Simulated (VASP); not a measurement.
Wanted: the native input for a VASP 6.6.1 run.

```yaml
Task: single point
Functional: r2SCAN
Potentials_or_basis: VASP PAW PBE potentials, release 64 (B, O)
Cutoff: 580 eV
k_mesh: 12 × 12 × 1
Occupations: gaussian, width 0.01 eV
Spin: no spin polarisation
Dipole_correction: yes
Further_INCAR_settings: ALGO = Normal; EDIFF = 1e-06; NBANDS = 17
```

The system is BO, a slab with vacuum.

```
B O
1.0
     2.43149    0.00000    0.00000
    -1.21574    2.10573    0.00000
     0.00000    0.00000   29.46832
B O
2 2
Direct
  0.33333 0.66667 0.40328
  0.33333 0.66667 0.34328
  0.66667 0.33333 0.42251
  0.66667 0.33333 0.32405
```

The input as run:

POSCAR

```
BO
1.0
    2.4314860395      0.0000000000      0.0000000000
   -1.2157430197      2.1057286792      0.0000000000
    0.0000000000      0.0000000000     29.4683200024
B O
2 2
Direct
    0.3333333333      0.6666666667      0.4032826035
    0.3333333333      0.6666666667      0.3432818426
    0.6666666667      0.3333333333      0.4225129255
    0.6666666667      0.3333333333      0.3240515206
```

INCAR.step1

```
SYSTEM = BO
  ALGO = Normal
  DIPOL = 0.5 0.5 0.373
  EDIFF = 1E-5
  ENCUT = 580
  GGA = PE
  GGA_COMPAT = .False.
  IDIPOL = 3
  ISMEAR = 0
  LASPH = .True.
  LCHARG = .False.
  LDIPOL = .True.
  LREAL = .False.
  LWAVE = .True.
  NBANDS = 17
  NELM = 120
  NELMDL = -8
  PREC = Accurate
  SIGMA = 0.01
```

INCAR.step2

```
SYSTEM = BO
  ALGO = Normal
  DIPOL = 0.5 0.5 0.373
  EDIFF = 1E-6
  ENCUT = 580
  GGA_COMPAT = .False.
  IDIPOL = 3
  ISIF = 2
  ISMEAR = 0
  ISTART = 1
  LASPH = .True.
  LCHARG = .True.
  LDIPOL = .True.
  LELF = .True.
  LMIXTAU = .True.
  LREAL = .False.
  LVACPOTAV = .True.
  LVHAR = .True.
  LWAVE = .False.
  METAGGA = R2SCAN
  NBANDS = 17
  NELM = 120
  PREC = Accurate
  SIGMA = 0.01
```

KPOINTS

```
k-points
0
Gamma
  12 12 1
  0 0 0
```

Potentials or basis: VASP PAW PBE potentials, release 64 (B, O).

Command:

```bash
$ cat potpaw_PBE.64/B/POTCAR potpaw_PBE.64/O/POTCAR > POTCAR
$ cp INCAR.step1 INCAR
$ mpirun -np 1 vasp_std > vasp.out
$ cp INCAR.step2 INCAR
$ mpirun -np 1 vasp_std > vasp.out
```

Results of the run:

| Quantity | Value |
| --- | --- |
| Largest force | 0.009 eV/Å |
| Band gap on the k mesh | 5.36 eV (least direct gap 6.64 eV) |
| Ionisation potential of the upper face | 6.90 eV |

Caveat: the PAW data sets were made with another functional, which shifts forces and pressure a little.

It took 7.6 min on 1 thread of Intel Xeon 8481C, with other jobs on the host, peak memory 0.34 GiB.
